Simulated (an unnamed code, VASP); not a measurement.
# C in VASP and in the unnamed code

```xyz
2
Lattice="2.4373 0.0000 0.0000 -1.2186 2.1107 0.0000 0.0000 0.0000 3.5002" Properties=species:S:1:pos:R:3 pbc="T T T"
C     0.0000    1.3873    0.0000
C     1.2186    0.7234    0.0000
```

Change from the starting cell: mode 6 frozen in at -0.020 Å, equal normal strain along x, y and z -0.0083.

Alike in both runs: task single point; functional PBEsol; dispersion D3(BJ); k mesh 21 × 21 × 12; occupations gaussian, width 0.15 eV; no spin polarisation.

|  | VASP | unnamed code |
| --- | --- | --- |
| version | VASP 6.6.1 | unnamed code |
| potentials or method | VASP PAW PBE potentials, release 64 (C) | scalar-relativistic, plane waves, PAW |
| plane-wave cutoff (eV) | 520 | 520 |
| valence electrons in the cell | 8 | 8 |

The unnamed code gave:

| Item | Value |
| --- | --- |
| gap on the k mesh at the Fermi level (eV) | none |
| pressure (GPa) | 8.1 |
| traceless stress, the component that is largest in VASP (GPa) | 9.10 |
| rms of the force components (eV/Å) | 1.281 |

Problem. Which values does VASP return?

Solution. gap on the k mesh at the Fermi level (eV): none; pressure (GPa): 8.8; traceless stress, the component that is largest in VASP (GPa): 9.59; rms of the force components (eV/Å): 1.283.

VASP's potentials were made for PBE, not for PBEsol, and the unnamed code warns of the same on its side. Atom by atom the forces differ by 0.002 eV/Å (rms over components). A gap of «none» marks a metal or a gap that the smearing closes.

Time and hardware:

- unnamed code: 20 s of wall time on 1 thread of an Arm Neoverse N1, started by `dft run input.yaml --threads 1 --pin off --max-ram 2048MiB --backend cpu --events-out ev --progress --plain --runs-dir out`.

Each time is that of a single run on a shared host, so it is rough. A time includes anything else that the run computed. The unnamed code was a development build. These times show the scale of the cost.
